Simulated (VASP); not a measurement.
The system is InSb.

```
CELL_PARAMETERS angstrom
6.74124 0.00000 0.00000
-3.37062 5.83809 0.00000
0.00000 0.00000 5.43896
ATOMIC_POSITIONS crystal
In 0.50000 0.00000 0.00000
In 0.50000 0.50000 0.00000
In 0.00000 0.50000 0.00000
Sb 0.00000 0.00000 0.00000
Sb 0.33333 0.66667 0.50000
Sb 0.66667 0.33333 0.50000
```

| Item | Value |
| --- | --- |
| Program | VASP 6.6.1 |
| Task | relaxation of cell and atoms |
| Functional | PBE |
| Potentials or basis | VASP PAW PBE potentials, release 64 (In_d, Sb) |
| Cutoff | 600 eV |
| k mesh | 6 × 6 × 8 |
| Occupations | gaussian, width 0.1 eV |
| Spin | no spin polarisation |

At the start: pressure -3.3 GPa; volume 35.68 Å³/atom.

Q: How do energy, volume and symmetry change on relaxing?

A: Over 9 steps the energy falls by 47.6 meV/atom and the volume is 31.75 Å³/atom (-11.0 %); space group P6/mmm (No. 191, to 0.1 Å) before and after.

Step by step:
```csv
step,energy change (eV),largest force (eV/Å),pressure (GPa),volume (Å³)
1,0.0000,0.0000,-3.32,214.06
2,-0.2809,0.0000,-0.32,191.95
3,-0.2829,0.0000,-0.01,190.28
4,-0.2828,0.0000,0.09,189.83
5,-0.2840,0.0000,0.08,189.88
6,-0.2857,0.0000,0.09,190.02
7,-0.2857,0.0000,0.09,190.04
8,-0.2857,0.0000,-0.08,190.90
9,-0.2858,0.0000,0.01,190.48
```

Final structure:
```
In Sb
1.0
     6.42662    0.00000    0.00000
    -3.21331    5.56562    0.00000
     0.00000    0.00000    5.32533
In Sb
3 3
Direct
  0.50000 0.00000 0.00000
  0.50000 0.50000 0.00000
  0.00000 0.50000 0.00000
  0.00000 0.00000 0.00000
  0.33333 0.66667 0.50000
  0.66667 0.33333 0.50000
```

Run time: the PBE cell relaxation behind this (6 atoms in its input) needed 21 min (wall time) on one MPI rank of Intel Xeon 6975P-C (Granite Rapids). Command: `mpirun -np 1 vasp_std > vasp.out`. The host was shared, so the time is rough.
